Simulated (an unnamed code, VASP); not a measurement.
**InSe: VASP beside the unnamed code**

```xyz
4
Lattice="3.9932 0.0000 0.0000 -1.9966 3.4582 0.0000 0.0000 0.0000 30.3100" Properties=species:S:1:pos:R:3 pbc="T T T"
Se    1.9966    1.1527    7.6567
Se    1.9966    1.1527   12.9732
In    0.0000    2.3055    8.9353
In    0.0000    2.3055   11.6967
```

Alike in both runs: task single point; functional PBEsol; dispersion D4; k mesh 12 × 12 × 1; occupations gaussian, width 0.04 eV; no spin polarisation.

```csv
,VASP,unnamed code
version,VASP 6.6.1,unnamed code
potentials or method,"VASP PAW PBE potentials, release 64 (Se, In_d), cutoff 400 eV","scalar-relativistic, plane waves, PAW"
valence electrons in the cell,38,58
```

```csv
,VASP,unnamed code,unnamed code less VASP
gap on the k mesh at the Fermi level (eV),1.64,1.65,+0.010
least direct gap on the mesh (eV),1.72,1.72,+0.008
rms of the force components (eV/Å),0.016,0.006,-0.0102
```

VASP's potentials were made for PBE, not for PBEsol, and the unnamed code warns of the same on its side. VASP's potentials hold 38 valence electrons a cell and the unnamed code's 58, so a difference there can come from the potentials and not from the codes.

Cost of the runs:

|  | VASP | unnamed code |
| --- | --- | --- |
| wall time | not given | 9.5 s |
| run on | 1 core | 2 threads |
| processor | AMD EPYC 7R43 (Zen 3) | Intel Xeon Platinum 8488C (Sapphire Rapids) |
| launch command | `mpirun -np 1 vasp_std > vasp.out` | `dft run input.yaml --threads 2 --pin off --max-ram 5120MiB --backend cpu --events-out ev --progress --plain --runs-dir out` |

Each time is that of a single run on a shared host, so it is rough. A run may also have computed things that aren't shown. The unnamed code was a development build.
